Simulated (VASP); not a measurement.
**MgO: single point with PBE**

MgO:

```
Mg O
1.0
     0.00000    2.10640    2.10640
     2.10640    0.00000    2.10640
     2.10640    2.10640    0.00000
Mg O
1 1
Direct
  0.00000 0.00000 0.00000
  0.50000 0.50000 0.50000
```

```json
{
 "Program": "VASP 6.6.1",
 "Task": "single point",
 "Functional": "PBE",
 "Potentials or basis": "VASP PAW PBE potentials, release 64 (Mg_sv, O)",
 "Cutoff": "840 eV",
 "k mesh": "9 × 9 × 9",
 "Occupations": "fermi-dirac, width 0.05 eV",
 "Spin": "no spin polarisation"
}
```

```yaml
Pressure: 4.7 GPa
Band_gap_on_the_k_mesh: 4.73 eV
```

Levels at points of the mesh, in eV from the valence-band top:
| k point | band 6 | band 7 | band 8 | band 9 | band 10 | band 11 |
| --- | --- | --- | --- | --- | --- | --- |
| (0.00, 0.00, 0.00) | 0.00 | 0.00 | 0.00 | 4.73 | 15.80 | 15.80 |

Run time: 30 s on 1 thread of Intel(R) Xeon(R) Platinum 8259CL CPU @ 2.50GHz (Skylake/Cascade Lake), with other jobs on the host, peak memory 0.16 GiB.

Caveat: the cell stands under pressure.
